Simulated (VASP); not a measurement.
# Tb4WO in VASP: notebook, part 2 of 2

VASP 6.6.1. Earlier steps stand in the parts before.

## (4) Single point, PBE

This run uses another cell than the first one, of 30.17 Å³/atom.

Input file INCAR:

```
  ALGO = Normal
  EDIFF = 1E-6
  ENCUT = 600
  GGA = PE
  GGA_COMPAT = False
  ISIF = 2
  ISMEAR = 0
  LASPH = True
  LCHARG = False
  LMAXMIX = 6
  LREAL = False
  LWAVE = False
  NBANDS = 37
  NELM = 200
  PREC = Accurate
  SIGMA = 0.2
```

Input file KPOINTS:

```
k-points
0
Gamma
  3 3 4
```

Input file POSCAR:

```
Tb4WO
1.0
    7.0017834311      0.0000000000      0.0000000000
    0.0000000000      7.0017834311      0.0000000000
    0.0000000000      0.0000000000      3.6923178738
Tb W O
4 1 1
Direct
    0.2988410839      0.0000000000      0.5000000000
    0.7011589161      0.0000000000      0.5000000000
    0.0000000000      0.2988410839      0.5000000000
    0.0000000000      0.7011589161      0.5000000000
    0.5000000000      0.5000000000      0.5000000000
    0.5000000000      0.5000000000      0.0000000000
```

Potentials or basis: VASP PAW PBE potentials, release 64 (Tb_3, W_sv, O), 4f in core.

The run is started by

```
> cat potpaw_PBE.64/Tb_3/POTCAR potpaw_PBE.64/W_sv/POTCAR potpaw_PBE.64/O/POTCAR > POTCAR
> mpirun -np 1 vasp_std > vasp.out
```

OUTCAR:

```text
EDIFF = 1E-6
   ENCUT = 600
   GGA = PE
   ISIF = 2
   ISMEAR = 0
   LASPH = True
   LREAL = False
   NELM = 200
   PREC = Accurate

 ion  position               nearest neighbor table
   1  0.299  0.000  0.500-   2 2.82   3 2.96   4 2.96
   2  0.701  0.000  0.500-   1 2.82   3 2.96   4 2.96
   3  0.000  0.299  0.500-   4 2.82   2 2.96   1 2.96
   4  0.000  0.701  0.500-   3 2.82   2 2.96   1 2.96
   5  0.500  0.500  0.500-   6 1.85   6 1.85
   6  0.500  0.500  0.000-   5 1.85   5 1.85

  LATTYP: Found a simple tetragonal cell.
 ALAT       =     7.0017834311
 C/A-ratio  =     0.5273396286

  Lattice vectors:

 A1 = (   7.0017834311,   0.0000000000,   0.0000000000)
 A2 = (   0.0000000000,   7.0017834311,   0.0000000000)
 A3 = (   0.0000000000,   0.0000000000,   3.6923178738)

Analysis of symmetry for initial positions (statically):
=====================================================================
 Subroutine PRICEL returns:
 Original cell was already a primitive cell.

 Routine SETGRP: Setting up the symmetry group for a
 simple tetragonal supercell.

 Subroutine GETGRP returns: Found 16 space group operations
 (whereof 16 operations were pure point group operations)
 out of a pool of 16 trial point group operations.

The static configuration has the point symmetry D_4h.

Analysis of symmetry for dynamics (positions and initial velocities):
=====================================================================
 Subroutine PRICEL returns:
 Original cell was already a primitive cell.

 Routine SETGRP: Setting up the symmetry group for a
 simple tetragonal supercell.

[... 111 lines left out ...]
   ISMEAR =     0;   SIGMA  =   0.20  broadening in eV -4-tet -1-fermi 0-gaus
   EFERMI_NEDOS =   21; number of points for ismear=-14 and -15
   IALGO  =     38    algorithm
   IMIX   =      4    mixing-type and parameters
     AMIX     =   0.40;   BMIX     =  1.00
     AMIX_MAG =   1.60;   BMIX_MAG =  1.00
  volume/ion in A,a.u.               =      30.17       203.59
  Fermi-wavevector in a.u.,A,eV,Ry     =   1.107215  2.092333 16.679728  1.225925
  Thomas-Fermi vector in A             =   2.243726
   LORBIT       =      0    0 simple, 1 ext, 2 COOP (PROOUT), +10 PAW based schemes
   GGA     = PE    functional components
   LHFCALC =     F    Hartree Fock is set to
   AEXX    =    0.0000 exact exchange contribution
   IVDW    =     0    specifies the selected vdW correction
   LEPSILON=     F    determine dielectric tensor
   LRPA    =     F    only Hartree local field effects (RPA)
 non-spin polarized calculation
 Gauss-broadening in eV      SIGMA  =   0.20
  energy-cutoff  :      600.00
  volume of cell :      181.02
 maximum number of plane-waves:      6070
 NGX is ok and might be reduce to    56
   NGX = 27   NGY = 27   NGZ = 15

 number of electron      55.9999999 magnetization

 Free energy of the ion-electron system (eV)
  ---------------------------------------------------
  ext. energy  EPLUGINS =         0.00000000
  ---------------------------------------------------
  free energy    TOTEN  =       -31.13956200 eV

  energy without entropy =      -30.83142698  energy(sigma->0) =      -30.98549449

 E-fermi :   2.7932     XC(G=0):  -9.4232

 val. band max:        2.7929283971   @ k =   0.3333   0.3333   0.0000
 cond. band min:       2.8013717115   @ k =   0.3333   0.3333   0.0000
 fundamental gap:      0.0084433144
 Fermi energy:         2.7931836597

 k-point     1 :       0.0000    0.0000    0.0000
  band No.  band energies     occupation
      1     -71.7963      2.00000
      2     -36.5176      2.00000
      3     -35.7565      2.00000
      4     -35.7565      2.00000
      5     -21.1571      2.00000
      6     -20.4025      2.00000
[... 349 lines left out ...]
     36       5.3134      0.00000
     37       5.5640      0.00000

------------------------ aborting loop because EDIFF is reached ----------------------------------------

  FORCE on cell =-STRESS in cart. coord.  units (eV):
  Direction    XX          YY          ZZ          XY          YZ          ZX
  --------------------------------------------------------------------------------------
  -------------------------------------------------------------------------------------
  Total        0.1970861      0.1970861      0.3988836      0.0000000     -0.0000000      0.0000000
  in kB        1.7444165      1.7444165      3.5305337      0.0000000     -0.0000000      0.0000000
  external PRESSURE =       2.3397889 kB  Pullay stress =       0.0000000 kB

 VOLUME and BASIS-vectors are now :
 -----------------------------------------------------------------------------
  energy-cutoff  :      600.00
  volume of cell :      181.02
      direct lattice vectors                 reciprocal lattice vectors
     7.001783431  0.000000000  0.000000000     0.142820756  0.000000000  0.000000000
     0.000000000  7.001783431  0.000000000     0.000000000  0.142820756  0.000000000
     0.000000000  0.000000000  3.692317874     0.000000000  0.000000000  0.270832587

 POSITION                                       TOTAL-FORCE (eV/Angst)
 -----------------------------------------------------------------------------------
      2.09242      0.00000      1.84616        -0.028935      0.000000      0.000000
      4.90936      0.00000      1.84616         0.028935      0.000000     -0.000000
      0.00000      2.09242      1.84616        -0.000000     -0.028935     -0.000000
      0.00000      4.90936      1.84616        -0.000000      0.028935      0.000000
      3.50089      3.50089      1.84616         0.000000      0.000000     -0.000000
      3.50089      3.50089      0.00000         0.000000      0.000000     -0.000000
 -----------------------------------------------------------------------------------
    total drift:                                0.000000      0.000000      0.000000

  FREE ENERGIE OF THE ION-ELECTRON SYSTEM (eV)
  ---------------------------------------------------
  free  energy   TOTEN  =       -31.1395619991 eV

  energy  without entropy=      -30.8314269765  energy(sigma->0) =      -30.98549449
```

stdout:

```text
POSCAR found type information on POSCAR TbW O
 POSCAR found :  3 types and       6 ions
 scaLAPACK will be used
 LDA part: xc-table for (Slater+PW92), standard interpolation
 POSCAR, INCAR and KPOINTS ok, starting setup
 FFT: planning ... GRIDC
 FFT: planning ... GRID_SOFT
 FFT: planning ... GRID
 WAVECAR not read
 entering main loop
```

It took 95 s on 1 thread of Intel Xeon Platinum 8488C (Sapphire Rapids), shared host; peak memory 0.32 GiB.

Results:

* Free energy: -31.1396 eV
* Pressure: 0.2 GPa
* Largest force: 0.029 eV/Å
* Band gap on the k mesh: zero (bands 28 and 29 overlap by 0.19 eV)

Forces in eV/Å, atoms in the order of the input:
```
Tb  -0.029  0.000  0.000
Tb   0.029  0.000  0.000
Tb   0.000 -0.029  0.000
Tb   0.000  0.029  0.000
W    0.000  0.000  0.000
O    0.000  0.000  0.000
```

Levels at points of the mesh, in eV from the Fermi level:
```tsv
k point	band 25	band 26	band 27	band 28	band 29	band 30	band 31	band 32
(0.00, 0.00, 0.00)	-0.59	-0.59	-0.41	-0.01	-0.01	0.07	0.07	0.09
(0.00, 0.00, 0.50)	-0.09	-0.08	-0.08	-0.04	-0.01	0.30	0.34	0.34
```

Caveat: the k points lie up to 0.43 Å⁻¹ apart; spin-orbit coupling is left out, which moves the levels of the heavy elements; the 4f electrons are frozen in the core, so they carry no moment and show no levels; the run has no spin polarisation.

## (5) Single point, PBE

This run uses another cell than the first one, of 30.21 Å³/atom.

Input file INCAR:

```
SYSTEM = Tb4WO
PREC = Accurate
ENCUT = 600
EDIFF = 1E-6
ISMEAR = 0
SIGMA = 0.2
LREAL = .FALSE.
LASPH = .TRUE.
NELM = 200
ALGO = Normal
ISIF = 2
LWAVE = .FALSE.
LCHARG = .FALSE.
GGA = PE
NBANDS = 37
GGA_COMPAT = .FALSE.
LMAXMIX = 6
```

Input file KPOINTS:

```
Automatic mesh
0
G
  3 3 4
  0 0 0
```

Input file POSCAR:

```
Tb4WO
1.0
    6.0960918067      0.0000000000      0.0000000000
    0.0000000000      6.0960918067      0.0000000000
    0.0000000000      0.0000000000      4.8779725267
Tb W O
4 1 1
Direct
    0.0000000000      0.0000000000      0.5000000000
    0.0000000000      0.5000000000      0.0000000000
    0.5000000000      0.0000000000      0.0000000000
    0.5000000000      0.5000000000      0.0000000000
    0.0000000000      0.0000000000      0.0000000000
    0.5000000000      0.5000000000      0.5000000000
```

Potentials or basis: VASP PAW PBE potentials, release 64 (Tb_3, W_sv, O), 4f in core.

The run is started by

```
> cat potpaw_PBE.64/Tb_3/POTCAR potpaw_PBE.64/W_sv/POTCAR potpaw_PBE.64/O/POTCAR > POTCAR
> mpirun -np 1 vasp_std > vasp.out
```

OUTCAR:

```text
SYSTEM = Tb4WO
   PREC = Accurate
   ENCUT = 600
   EDIFF = 1E-6
   ISMEAR = 0
   LREAL = .FALSE.
   LASPH = .TRUE.
   NELM = 200
   ISIF = 2
   GGA = PE

 ion  position               nearest neighbor table
   1  0.000  0.000  0.500-   5 2.44   5 2.44
   2  0.000  0.500  0.000-   4 3.05   5 3.05   5 3.05   4 3.05
   3  0.500  0.000  0.000-   4 3.05   5 3.05   4 3.05   5 3.05
   4  0.500  0.500  0.000-   6 2.44   6 2.44   2 3.05   3 3.05   3 3.05   2 3.05
   5  0.000  0.000  0.000-   1 2.44   1 2.44   3 3.05   2 3.05   2 3.05   3 3.05
   6  0.500  0.500  0.500-   4 2.44   4 2.44

  LATTYP: Found a simple tetragonal cell.
 ALAT       =     6.0960918067
 C/A-ratio  =     0.8001802928

  Lattice vectors:

 A1 = (   6.0960918067,   0.0000000000,   0.0000000000)
 A2 = (   0.0000000000,   6.0960918067,   0.0000000000)
 A3 = (   0.0000000000,   0.0000000000,   4.8779725267)

Analysis of symmetry for initial positions (statically):
=====================================================================
 Subroutine PRICEL returns:
 Original cell was already a primitive cell.

 Routine SETGRP: Setting up the symmetry group for a
[... 165 lines left out ...]
 fundamental gap:      0.0571075132
 Fermi energy:         2.6582914441

 k-point     1 :       0.0000    0.0000    0.0000
  band No.  band energies     occupation
      1     -70.1965      2.00000
      2     -34.7698      2.00000
      3     -34.5233      2.00000
      4     -34.5233      2.00000
      5     -21.0612      2.00000
      6     -21.0612      2.00000
[... 349 lines left out ...]
     36       5.1665      0.00000
     37       5.2517      0.00000

------------------------ aborting loop because EDIFF is reached ----------------------------------------

  FORCE on cell =-STRESS in cart. coord.  units (eV):
  Direction    XX          YY          ZZ          XY          YZ          ZX
  --------------------------------------------------------------------------------------
  -------------------------------------------------------------------------------------
  Total        0.2594044      0.2594044      1.6182693      0.0000000      0.0000000      0.0000000
  in kB        2.2926909      2.2926909     14.3027334      0.0000000      0.0000000      0.0000000
  external PRESSURE =       6.2960384 kB  Pullay stress =       0.0000000 kB

 VOLUME and BASIS-vectors are now :
 -----------------------------------------------------------------------------
  energy-cutoff  :      600.00
  volume of cell :      181.28
      direct lattice vectors                 reciprocal lattice vectors
     6.096091807  0.000000000  0.000000000     0.164039524  0.000000000  0.000000000
     0.000000000  6.096091807  0.000000000     0.000000000  0.164039524  0.000000000
     0.000000000  0.000000000  4.877972527     0.000000000  0.000000000  0.205003205

 POSITION                                       TOTAL-FORCE (eV/Angst)
 -----------------------------------------------------------------------------------
      0.00000      0.00000      2.43899         0.000000      0.000000      0.000000
      0.00000      3.04805      0.00000         0.000000      0.000000      0.000000
      3.04805      0.00000      0.00000         0.000000      0.000000      0.000000
      3.04805      3.04805      0.00000         0.000000      0.000000      0.000000
      0.00000      0.00000      0.00000         0.000000      0.000000      0.000000
      3.04805      3.04805      2.43899         0.000000      0.000000      0.000000
 -----------------------------------------------------------------------------------
    total drift:                                0.000000      0.000000     -0.000000

  FREE ENERGIE OF THE ION-ELECTRON SYSTEM (eV)
  ---------------------------------------------------
  free  energy   TOTEN  =       -33.0549334574 eV

  energy  without entropy=      -32.8935515929  energy(sigma->0) =      -32.97424253
```

OSZICAR:

```text
N       E                     dE             d eps       ncg     rms          rms(c)
DAV:   1     0.401059106932E+03    0.40106E+03   -0.28870E+04   666   0.156E+03
DAV:   2     0.601690828351E+01   -0.39504E+03   -0.38440E+03   686   0.444E+02
DAV:   3    -0.353633627653E+02   -0.41380E+02   -0.39742E+02   943   0.911E+01
DAV:   4    -0.372368777671E+02   -0.18735E+01   -0.18441E+01   836   0.158E+01
DAV:   5    -0.372864697591E+02   -0.49592E-01   -0.49479E-01   892   0.294E+00    0.378E+01
DAV:   6    -0.351883460704E+02    0.20981E+01   -0.35948E+01   818   0.171E+01    0.286E+01
DAV:   7    -0.337821175369E+02    0.14062E+01   -0.23882E+01   802   0.153E+01    0.164E+01
DAV:   8    -0.330540539273E+02    0.72806E+00   -0.31182E+00   824   0.731E+00    0.227E+00
DAV:   9    -0.330700640397E+02   -0.16010E-01   -0.49340E-01   818   0.259E+00    0.217E+00
DAV:  10    -0.330548674459E+02    0.15197E-01   -0.11016E-01   882   0.123E+00    0.117E+00
DAV:  11    -0.330553361363E+02   -0.46869E-03   -0.16173E-02   775   0.537E-01    0.243E-01
DAV:  12    -0.330549175012E+02    0.41864E-03   -0.35139E-03   829   0.293E-01    0.146E-01
DAV:  13    -0.330549344298E+02   -0.16929E-04   -0.40826E-04   839   0.855E-02    0.644E-02
DAV:  14    -0.330549324150E+02    0.20147E-05   -0.52944E-05   852   0.363E-02    0.249E-02
DAV:  15    -0.330549334002E+02   -0.98523E-06   -0.15944E-05   855   0.168E-02    0.510E-03
DAV:  16    -0.330549334574E+02   -0.57126E-07   -0.16082E-06   583   0.602E-03
   1 F= -.33054933E+02 E0= -.32974243E+02  d E =-.161382E+00
```

stdout:

```text
POSCAR found type information on POSCAR TbW O
 POSCAR found :  3 types and       6 ions
 scaLAPACK will be used
 LDA part: xc-table for (Slater+PW92), standard interpolation
 POSCAR, INCAR and KPOINTS ok, starting setup
 FFT: planning ... GRIDC
 FFT: planning ... GRID_SOFT
 FFT: planning ... GRID
 WAVECAR not read
 entering main loop
```

Run time: 1.7 min. Hardware: 1 thread of Intel Xeon Platinum 8488C (Sapphire Rapids), shared host; peak memory 0.34 GiB.

Results:

- Free energy: -33.0549 eV
- Pressure: 0.6 GPa
- Band gap on the k mesh: zero (bands 28 and 29 overlap by 0.50 eV)

Stress tensor (GPa, compression positive):
```
0.23 0.00 0.00
0.00 0.23 0.00
0.00 0.00 1.43
```

Caveat: spin-orbit coupling is left out, which moves the levels of the heavy elements; the 4f electrons are frozen in the core, so they carry no moment and show no levels; the run has no spin polarisation.

## (6) The runs side by side

```csv
cell,k mesh,gap on the mesh (eV),pressure (GPa),largest force (eV/Å)
"a = 5.193, b = 5.193, c = 5.094 Å, 6 atoms, atomic positions A",3 × 3 × 3,none,0.8,0.04
"a = 7.006, b = 7.006, c = 3.675 Å, 6 atoms, atomic positions B",3 × 3 × 3,none,0.4,0.02
"a = 7.002, b = 7.002, c = 3.692 Å, 6 atoms, atomic positions B",3 × 3 × 4,none,0.2,0.03
"a = 6.096, b = 6.096, c = 4.878 Å, 6 atoms, atomic positions C",3 × 3 × 4,none,0.6,-
```

Alike in all rows: task single point; level PBE; potentials or basis VASP PAW PBE potentials, release 64 (Tb_3, W_sv, O), 4f in core; no spin polarisation; cutoff (eV) 600; smearing gaussian 0.2 eV.

Caveats: some runs use coarse meshes; spin-orbit coupling is left out, which moves the levels of the heavy elements; the 4f electrons are frozen in the core, so they carry no moment and show no levels; the run has no spin polarisation.

Absolute energies hang on the potentials; compare differences alone.
